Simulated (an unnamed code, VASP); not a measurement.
One calculation of Ti3H, two programs

Contents of INCAR:

```
SYSTEM = Ti3H
  PREC = Accurate
  ENCUT = 520
  EDIFF = 1E-7
  ISMEAR = 0
  SIGMA = 0.1
  LREAL = .False.
  LASPH = .True.
  NELM = 60
  ALGO = Normal
  ISIF = 2
  LWAVE = .False.
  LCHARG = .False.
  LDIPOL = .True.
  IDIPOL = 3
  DIPOL = 0.5 0.5 0.343
  GGA = PE
  NBANDS = 26
```

File KPOINTS:

```
regular mesh
0
Gamma
  10 10 1
  0 0 0
```

POSCAR

```
Ti3H
1.0
    2.8193504947      0.0000000000      0.0000000000
   -0.9397834982      2.6581091378      0.0000000000
    0.0000000000      0.0000000000     21.3259744853
Ti H
3 1
Direct
    0.5000000000      0.5000000000      0.1875646997
    0.0000000000      0.0000000000      0.2892724347
    0.5000000000      0.5000000000      0.3904147260
    0.5000000000      0.5000000000      0.5062359281
```

Input for the unnamed code:

```yaml
crystal:
  lattice:
    - [2.8193504947, 0.0, 0.0]
    - [-0.9397834982, 2.6581091378, 0.0]
    - [0.0, 0.0, 21.3259744853]
  atoms:
    - { symbol: Ti, position: [0.5, 0.5, 0.1875646997] }
    - { symbol: Ti, position: [0.0, 0.0, 0.2892724347] }
    - { symbol: Ti, position: [0.5, 0.5, 0.390414726] }
    - { symbol: H, position: [0.5, 0.5, 0.5062359281] }
basis:
  ecutwfc: 420
kpoints:
  mp_grid: { grid: [10, 10, 1] }
hamiltonian:
  xc: pbe
scf:
  occupations: { method: gaussian, width: 0.1 }
output:
  forces: true
  eigenvalues: true
efield:
  axis: 3
  dipole_correction: true
  ramp_width: 0.04
```

Alike in both runs: task single point; functional PBE; k mesh 10 × 10 × 1; occupations gaussian, width 0.1 eV; no spin polarisation.

```csv
,VASP,unnamed code
version,VASP 6.6.1,unnamed code
potentials or method,"VASP PAW PBE potentials, release 64 (Ti_sv, H)","scalar-relativistic, plane waves, PAW"
plane-wave cutoff (eV),520,420
valence electrons in the cell,37,37
```

VASP gave:

| Item | Value |
| --- | --- |
| gap on the k mesh at the Fermi level (eV) | none |
| rms of the force components (eV/Å) | 0.622 |

Task: Which values does the unnamed code return?

Result: gap on the k mesh at the Fermi level (eV): none; rms of the force components (eV/Å): 0.624.

Atom by atom the forces differ by 0.004 eV/Å (rms over components). A gap of «none» marks a metal or a gap that the smearing closes.

Time and hardware:

- unnamed code: 6.5 s of wall time on 1 thread of an Intel Xeon Platinum 8488C (Sapphire Rapids), started by `dft run input.yaml --threads 1 --pin off --max-ram 3072MiB --backend cpu --events-out ev --progress --plain --runs-dir out`.

Each time is that of a single run on a host shared with other jobs, which can slow it. A run may also have computed things that aren't shown. The unnamed code was a development build. These times show the scale of the cost.
